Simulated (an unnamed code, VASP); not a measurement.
# Two plane-wave programs on SbRh

Contents of POSCAR:

```
SbRh
1.0
    0.0000000000      2.7667900000      2.7667900000
    2.7667900000      0.0000000000      2.7667900000
    2.7667900000      2.7667900000      0.0000000000
Sb Rh
1 1
Direct
    0.0000000000      0.0000000000      0.0000000000
    0.5000000000      0.5000000000      0.5000000000
```

The input INCAR.step1:

```
PREC = Accurate ; ENCUT = 550
ISMEAR = -1 ; SIGMA = 0.0229
LREAL = F ; LASPH = T
NELM = 120 ; NBANDS = 17
GGA = PE ; ALGO = Normal
EDIFF = 1E-5 ; LWAVE = T
LCHARG = F ; GGA_COMPAT = F
```

File INCAR.step2:

```
PREC = Accurate ; ENCUT = 550
EDIFF = 1E-6 ; ISMEAR = -1
SIGMA = 0.0229 ; LREAL = F
LASPH = T ; NELM = 120
ALGO = Normal ; ISIF = 2
LWAVE = F ; LCHARG = F
METAGGA = R2SCAN ; LMIXTAU = T
NBANDS = 17 ; ISTART = 1
GGA_COMPAT = F
```

KPOINTS

```
regular mesh
0
Gamma
  11 11 11
```

Input for the unnamed code:

```yaml
crystal:
  lattice:
    - [0.0, 2.76679, 2.76679]
    - [2.76679, 0.0, 2.76679]
    - [2.76679, 2.76679, 0.0]
  atoms:
    - { symbol: Sb, position: [0.0, 0.0, 0.0] }
    - { symbol: Rh, position: [0.5, 0.5, 0.5] }
  symmetry: { tolerance: 0.0003 }
kpoints:
  mp_grid: { grid: [11, 11, 11], shift: [0, 0, 0] }
  band_path:
    path:
      - [0.0, 0.0, 0.0]
      - [0.5, 0.0, 0.5]
      - [0.625, 0.25, 0.625]
      - [0.375, 0.375, 0.75]
      - [0.0, 0.0, 0.0]
      - [0.5, 0.5, 0.5]
      - [0.5, 0.25, 0.75]
      - [0.5, 0.0, 0.5]
    npoints: 20
magnetization:
  spin_polarized: false
scf:
  occupations: { method: fermi_dirac, width: 0.0229 }
  lower_state_search: "off"
  max_iter: 200
hamiltonian:
  pseudopotentials: { kind: paw }
  xc: r2scan
basis:
  ecutwfc: 500
  fft_grid_basis: typed
output:
  forces: true
  stress: true
  eigenvalues: true
  bader: true
  populations: true
  elf: true
  write_potential: true
  volumetric_format: npy
  dos:
    e_range: [-12, 8]
    de: 0.05
    projected: { site_lists: { Rh: [Rh], Sb: [Sb] } }
  write_density: true
checkpoint:
  read: saved_state
```

Alike in both runs: task single point; functional r2SCAN; k mesh 11 × 11 × 11; occupations fermi-dirac, width 0.0229 eV; no spin polarisation.

|  | VASP | unnamed code |
| --- | --- | --- |
| version | VASP 6.6.1 | unnamed code |
| potentials or method | VASP PAW PBE potentials, release 64 (Sb, Rh_pv) | PAW plane waves |
| plane-wave cutoff (eV) | 550 | 500 |
| valence electrons in the cell | 20 | 32 |

```tsv
	VASP	unnamed code	unnamed code less VASP
pressure (GPa)	-9.2	-9.1	+0.09
```

VASP's potentials were made for PBE, not for r2SCAN. With one functional, cell and mesh, what is left measures potentials, basis and numerics. VASP's potentials hold 20 valence electrons a cell and the unnamed code's 32, so a difference there can come from the potentials and not from the codes.

Spin-orbit coupling is off throughout.

Cost of the runs:

- unnamed code: 33 s of wall time on 1 thread of an Intel Xeon Platinum 8488C (Sapphire Rapids), started by `dft run input.yaml --threads 1 --pin off --max-ram 2560MiB --backend cpu --events-out ev --progress --plain --runs-dir out`.

Each time is that of a single run on a host shared with other jobs, which can slow it. A time includes anything else that the run computed. The unnamed code was a development build.
